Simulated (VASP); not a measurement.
# Ba2TeMo2 (Cmmm) in VASP: single point with PBE

Aim: the single point of Ba2TeMo2 with PBE.

All numbers are computed with VASP 6.6.1; they aren't measurements. Logs are shortened: lines on timing, memory, paths and dates and some standing lists are left out, and cuts for length are marked.

### Step 1. The cell of the first run

The structure is orthorhombic, space group Cmmm (No. 65). The conventional cell has a = 4.189 Å, b = 14.415 Å, c = 5.062 Å, α = 90.00°, β = 90.00°, γ = 90.00°. Within 4.5 Å of Ba (site symmetry m2m) lie 6 Mo at 3.46 to 3.50 Å and 5 Ba at 3.64 to 4.19 Å and 4 Te at 3.76 Å. Within 4.0 Å of Te (site symmetry mmm) lie 2 Mo at 3.03 Å and 8 Ba at 3.76 Å. Mo (site symmetry m2m) has 2 Mo at 2.39 Å and 1 Te at 3.03 Å within 3.2 Å.

The cell was generated, and may not be a known phase.

### Step 2. Single point, PBE

Input file INCAR:

```
SYSTEM = Ba2TeMo2
PREC     = Accurate       ! precision mode
ENCUT    = 500            ! plane-wave cutoff, eV
EDIFF    = 1E-6           ! SCF threshold, eV
ISMEAR   = 0              ! smearing method
SIGMA    = 0.2            ! smearing width, eV
LREAL    = .FALSE.        ! projectors in reciprocal space
LASPH    = .TRUE.         ! aspherical terms in the spheres
NELM     = 120            ! most SCF steps
ALGO     = Normal         ! electronic algorithm
ISIF     = 2              ! what is computed and relaxed
LWAVE    = .FALSE.        ! write WAVECAR
LCHARG   = .TRUE.         ! write CHGCAR
GGA      = PE             ! functional
LELF     = .TRUE.         ! ELF
LVHAR    = .TRUE.       
NBANDS   = 35             ! bands
GGA_COMPAT= .FALSE.
```

Input file KPOINTS:

```
Automatic mesh
0
G
  4 4 4
  0 0 0
```

Input file POSCAR:

```
Ba2TeMo2
1.0
    2.0945952583     -7.2073139432      0.0000000000
    2.0945952583      7.2073139432      0.0000000000
    0.0000000000      0.0000000000      5.0620047295
Ba Te Mo
2 1 2
Direct
    0.3738324774      0.6261675226      0.5000000000
    0.6261675226      0.3738324774      0.5000000000
    0.0000000000      0.0000000000      0.0000000000
    0.2103460890      0.7896539110      0.0000000000
    0.7896539110      0.2103460890      0.0000000000
```

Potentials or basis: VASP PAW PBE potentials, release 64 (Ba_sv, Te, Mo_sv).

Run with:

```bash
> cat potpaw_PBE.64/Ba_sv/POTCAR potpaw_PBE.64/Te/POTCAR potpaw_PBE.64/Mo_sv/POTCAR > POTCAR
> mpirun -np 1 vasp_std > vasp.out
```

OUTCAR:

```text
SYSTEM = Ba2TeMo2
   PREC = Accurate
   ENCUT = 500
   EDIFF = 1E-6
   ISMEAR = 0
   LREAL = .FALSE.
   LASPH = .TRUE.
   NELM = 120
   ISIF = 2
   GGA = PE

 ion  position               nearest neighbor table
   1  0.374  0.626  0.500-   4 3.46   4 3.46   5 3.50   5 3.50   5 3.50   5 3.50   2 3.64   3 3.76
                             3 3.76   3 3.76   3 3.76   2 4.14   2 4.14
   2  0.626  0.374  0.500-   5 3.46   5 3.46   4 3.50   4 3.50   4 3.50   4 3.50   1 3.64   3 3.76
                             3 3.76   3 3.76   3 3.76   1 4.14   1 4.14
   3  0.000  0.000  0.000-   4 3.03   5 3.03   1 3.76   1 3.76   2 3.76   2 3.76   2 3.76   2 3.76
                             1 3.76   1 3.76
   4  0.210  0.790  0.000-   5 2.39   5 2.39   3 3.03   1 3.46   1 3.46   2 3.50   2 3.50   2 3.50
                             2 3.50
   5  0.790  0.210  0.000-   4 2.39   4 2.39   3 3.03   2 3.46   2 3.46   1 3.50   1 3.50   1 3.50
                             1 3.50

  LATTYP: Found a base centered orthorhombic cell.
 ALAT       =     4.1891905166
 B/A-ratio  =     3.4409100826
 C/A-ratio  =     1.2083491332

  Lattice vectors:

 A1 = (   2.0945952583,  -7.2073139432,   0.0000000000)
 A2 = (   2.0945952583,   7.2073139432,   0.0000000000)
 A3 = (   0.0000000000,   0.0000000000,   5.0620047295)

Analysis of symmetry for initial positions (statically):
=====================================================================
 Subroutine PRICEL returns:
 Original cell was already a primitive cell.

 Routine SETGRP: Setting up the symmetry group for a
 base centered orthorhombic supercell.

 Subroutine GETGRP returns: Found  8 space group operations
 (whereof  8 operations were pure point group operations)
 out of a pool of  8 trial point group operations.

The static configuration has the point symmetry D_2h.

Analysis of symmetry for dynamics (positions and initial velocities):
=====================================================================
 Subroutine PRICEL returns:
 Original cell was already a primitive cell.

 Routine SETGRP: Setting up the symmetry group for a
 base centered orthorhombic supercell.

 Subroutine GETGRP returns: Found  8 space group operations
 (whereof  8 operations were pure point group operations)
 out of a pool of  8 trial point group operations.

The dynamic configuration has the point symmetry D_2h.

 Subroutine INISYM returns: Found  8 space group operations
 (whereof  8 operations are pure point group operations),
 and found     1 'primitive' translations

----------------------------------------------------------------------------------------

                                     Primitive cell

  volume of cell :     152.8362

  direct lattice vectors                    reciprocal lattice vectors
     2.094595258 -7.207313943  0.000000000     0.238709602 -0.069373973  0.000000000
     2.094595258  7.207313943  0.000000000     0.238709602  0.069373973  0.000000000
     0.000000000  0.000000000  5.062004729     0.000000000  0.000000000  0.197550191

  length of vectors
     7.505511546  7.505511546  5.062004729     0.248586046  0.248586046  0.197550191

  position of ions in fractional coordinates (direct lattice)
     0.373832477  0.626167523  0.500000000
     0.626167523  0.373832477  0.500000000
     0.000000000  0.000000000  0.000000000
     0.210346089  0.789653911  0.000000000
     0.789653911  0.210346089  0.000000000

  ion indices of the primitive-cell ions
   primitive index   ion index
                 1           1
                 2           2
                 3           3
                 4           4
                 5           5

----------------------------------------------------------------------------------------

 KPOINTS: Automatic mesh

Automatic generation of k-mesh.
 Grid dimensions read from file:
 generate k-points for:    4    4    4

 Generating k-lattice:

  Cartesian coordinates                     Fractional coordinates (reciprocal lattice)
     0.059677400 -0.017343493  0.000000000     0.250000000 -0.000000000  0.000000000
     0.059677400  0.017343493  0.000000000    -0.000000000  0.250000000  0.000000000
     0.000000000  0.000000000  0.049387548     0.000000000  0.000000000  0.250000000

  Length of vectors
     0.062146511  0.062146511  0.049387548

  Shift w.r.t. Gamma in fractional coordinates (k-lattice)
     0.000000000  0.000000000  0.000000000

 Subroutine IBZKPT returns following result:
 ===========================================

 Found     21 irreducible k-points:

 Following reciprocal coordinates:
            Coordinates               Weight
  0.000000  0.000000  0.000000      1.000000
  0.250000  0.000000  0.000000      4.000000
  0.500000  0.000000  0.000000      2.000000
  0.250000  0.250000  0.000000      2.000000
  0.500000  0.250000  0.000000      4.000000
 -0.250000  0.250000  0.000000      2.000000
[... 13 lines left out ...]
 -0.250000  0.250000  0.500000      2.000000
  0.500000  0.500000  0.500000      1.000000
   k-points           NKPTS =     21   k-points in BZ     NKDIM =     21   number of bands    NBANDS=     35
   number of dos      NEDOS =    301   number of ions     NIONS =      5
   total plane-waves  NPLWV = 125440
   dimension x,y,z NGX =    56 NGY =   56 NGZ =   40
   dimension x,y,z NGXF=   112 NGYF=  112 NGZF=   80
   ions per type =               2   1   2
   NGX,Y,Z   is equivalent  to a cutoff of  12.40, 12.40, 13.14 a.u.
   NGXF,Y,Z  is equivalent  to a cutoff of  24.81, 24.81, 26.27 a.u.
 SYSTEM =  Ba2TeMo2
   PREC   = accura    normal or accurate (medium, high low for compatibility)
   ISTART =      0    job   : 0-new  1-cont  2-samecut
   ICHARG =      2    charge: 1-file 2-atom 10-const
   ISPIN  =      1    spin polarized calculation?
   LNONCOLLINEAR =      F non collinear calculations
   LSORBIT =      F    spin-orbit coupling
   LASPH  =      T    aspherical Exc in radial PAW
   ENCUT  =  500.0 eV  36.75 Ry    6.06 a.u.  13.68 13.68  9.23*2*pi/ulx,y,z
   NELM   =    120;   NELMIN=  2; NELMDL= -5     # of ELM steps
   EDIFF  = 0.1E-05   stopping-criterion for ELM
   LREAL  =      F    real-space projection
   EDIFFG = 0.1E-04   stopping-criterion for IOM
   NSW    =      0    number of steps for IOM
   IBRION =     -1    ionic relax: 0-MD 1-quasi-New 2-CG
   NFREE  =      0    steps in history (QN), initial steepest desc. (CG)
   ISIF   =      2    stress and relaxation
   ISYM   =      2    0-nonsym 1-usesym 2-fastsym
   POTIM  = 0.5000    time-step for ionic-motion
   TEBEG  =    0.0;   TEEND  =   0.0 temperature during run
   PSTRESS=    0.0 pullay stress
   NELECT =      54.0000    total number of electrons
   NUPDOWN=      -1.0000    fix difference up-down
   EMIN   =  10.00;   EMAX   =-10.00  energy-range for DOS
   EFERMI =   0.00;   METHOD = LEGACY
   ISMEAR =     0;   SIGMA  =   0.20  broadening in eV -4-tet -1-fermi 0-gaus
   EFERMI_NEDOS =   21; number of points for ismear=-14 and -15
   IALGO  =     38    algorithm
   IMIX   =      4    mixing-type and parameters
     AMIX     =   0.40;   BMIX     =  1.00
     AMIX_MAG =   1.60;   BMIX_MAG =  1.00
  volume/ion in A,a.u.               =      30.57       206.28
  Fermi-wavevector in a.u.,A,eV,Ry     =   1.157348  2.187071 18.224391  1.339455
  Thomas-Fermi vector in A             =   2.293960
   LORBIT       =      0    0 simple, 1 ext, 2 COOP (PROOUT), +10 PAW based schemes
   GGA     = PE    functional components
   LHFCALC =     F    Hartree Fock is set to
   AEXX    =    0.0000 exact exchange contribution
   IVDW    =     0    specifies the selected vdW correction
   LEPSILON=     F    determine dielectric tensor
   LRPA    =     F    only Hartree local field effects (RPA)
 non-spin polarized calculation
 Gauss-broadening in eV      SIGMA  =   0.20
  energy-cutoff  :      500.00
  volume of cell :      152.84
 maximum number of plane-waves:      3906
 NGX is ok and might be reduce to    56

 number of electron      53.9999999 magnetization

 Free energy of the ion-electron system (eV)
  ---------------------------------------------------
  ext. energy  EPLUGINS =         0.00000000
  ---------------------------------------------------
  free energy    TOTEN  =       -27.87391285 eV

  energy without entropy =      -27.76809184  energy(sigma->0) =      -27.82100234

 E-fermi :   5.3436     XC(G=0):  -9.7549

 val. band max:        5.3430155661   @ k =   0.5000   0.0000   0.2500
 cond. band min:       5.3649472033   @ k =   0.5000   0.0000   0.0000
 fundamental gap:      0.0219316372
 Fermi energy:         5.3436395911

 k-point     1 :       0.0000    0.0000    0.0000
  band No.  band energies     occupation
      1     -55.2537      2.00000
      2     -54.7879      2.00000
      3     -30.2730      2.00000
      4     -29.4271      2.00000
      5     -29.2260      2.00000
      6     -29.0768      2.00000
[... 27 lines left out ...]
     34       7.7308      0.00000
     35       8.8660      0.00000

 k-point     2 :       0.2500    0.0000    0.0000
  band No.  band energies     occupation
      1     -55.1874      2.00000
      2     -54.8581      2.00000
      3     -30.1746      2.00000
      4     -29.5782      2.00000
      5     -29.1726      2.00000
      6     -28.9202      2.00000
[... 27 lines left out ...]
     34       7.9020      0.00000
     35       8.4892      0.00000

 k-point     3 :       0.5000    0.0000    0.0000
  band No.  band energies     occupation
      1     -55.0248      2.00000
      2     -55.0248      2.00000
      3     -29.9017      2.00000
      4     -29.9016      2.00000
      5     -29.0425      2.00000
      6     -29.0425      2.00000
[... 27 lines left out ...]
     34       7.8702      0.00000
     35       9.2057      0.00000

 k-point     4 :       0.2500    0.2500    0.0000
  band No.  band energies     occupation
      1     -55.0248      2.00000
      2     -55.0248      2.00000
      3     -29.9017      2.00000
      4     -29.9016      2.00000
      5     -29.0425      2.00000
      6     -29.0425      2.00000
[... 27 lines left out ...]
     34       7.9919      0.00000
     35       8.8441      0.00000

 k-point     5 :       0.5000    0.2500    0.0000
  band No.  band energies     occupation
      1     -55.1874      2.00000
      2     -54.8581      2.00000
      3     -30.1746      2.00000
      4     -29.5783      2.00000
      5     -29.1726      2.00000
      6     -28.9201      2.00000
[... 524 lines left out ...]
 k-point    19 :       0.5000    0.2500    0.5000
  band No.  band energies     occupation
      1     -55.1874      2.00000
      2     -54.8581      2.00000
      3     -30.1743      2.00000
      4     -29.5781      2.00000
      5     -29.1746      2.00000
      6     -28.9199      2.00000
[... 27 lines left out ...]
     34       8.3528      0.00000
     35       8.3688      0.00000

 k-point    20 :      -0.2500    0.2500    0.5000
  band No.  band energies     occupation
      1     -55.2537      2.00000
      2     -54.7879      2.00000
      3     -30.2729      2.00000
      4     -29.4271      2.00000
      5     -29.2285      2.00000
      6     -29.0762      2.00000
[... 27 lines left out ...]
     34       8.1514      0.00000
     35       8.4605      0.00000

 k-point    21 :       0.5000    0.5000    0.5000
  band No.  band energies     occupation
      1     -55.2537      2.00000
      2     -54.7879      2.00000
      3     -30.2729      2.00000
      4     -29.4271      2.00000
      5     -29.2285      2.00000
      6     -29.0761      2.00000
[... 27 lines left out ...]
     34       8.2956      0.00000
     35       8.3247      0.00000

------------------------ aborting loop because EDIFF is reached ----------------------------------------

  FORCE on cell =-STRESS in cart. coord.  units (eV):
  Direction    XX          YY          ZZ          XY          YZ          ZX
  --------------------------------------------------------------------------------------
  -------------------------------------------------------------------------------------
  Total        0.8831905      1.0384529      0.8971267     -0.0000000      0.0000000      0.0000000
  in kB        9.2584622     10.8860746      9.4045558     -0.0000000      0.0000000      0.0000000
  external PRESSURE =       9.8496976 kB  Pullay stress =       0.0000000 kB

 VOLUME and BASIS-vectors are now :
 -----------------------------------------------------------------------------
  energy-cutoff  :      500.00
  volume of cell :      152.84
      direct lattice vectors                 reciprocal lattice vectors
     2.094595258 -7.207313943  0.000000000     0.238709602 -0.069373973  0.000000000
     2.094595258  7.207313943  0.000000000     0.238709602  0.069373973  0.000000000
     0.000000000  0.000000000  5.062004729     0.000000000  0.000000000  0.197550191

 POSITION                                       TOTAL-FORCE (eV/Angst)
 -----------------------------------------------------------------------------------
      2.09460      1.81866      2.53100         0.000000     -0.080675      0.000000
      2.09460     -1.81866      2.53100         0.000000      0.080675      0.000000
      0.00000      0.00000      0.00000         0.000000      0.000000      0.000000
      2.09460      4.17525      0.00000         0.000000      0.050148      0.000000
      2.09460     -4.17525      0.00000         0.000000     -0.050148      0.000000
 -----------------------------------------------------------------------------------
    total drift:                                0.000000     -0.000000      0.000000

  FREE ENERGIE OF THE ION-ELECTRON SYSTEM (eV)
  ---------------------------------------------------
  free  energy   TOTEN  =       -27.8739128499 eV

  energy  without entropy=      -27.7680918389  energy(sigma->0) =      -27.82100234
```

It took 2 min on 1 thread of Intel Xeon 8481C, shared host; peak memory 0.41 GiB.

Results:

```yaml
Free_energy: -27.8739 eV
Pressure: 1.0 GPa
Largest_force: 0.081 eV/Å
Band_gap_on_the_k_mesh: zero (bands 27 and 28 overlap by 0.36 eV)
```

Forces on the atoms (eV/Å):
```
Ba   0.000 -0.081  0.000
Ba   0.000  0.081  0.000
Te   0.000  0.000  0.000
Mo   0.000  0.050  0.000
Mo   0.000 -0.050  0.000
```

Caveat: the k points lie up to 0.39 Å⁻¹ apart; spin-orbit coupling is left out, which moves the levels of the heavy elements.

The gap in the log of VASP goes by the Fermi energy; the results here count the filled bands.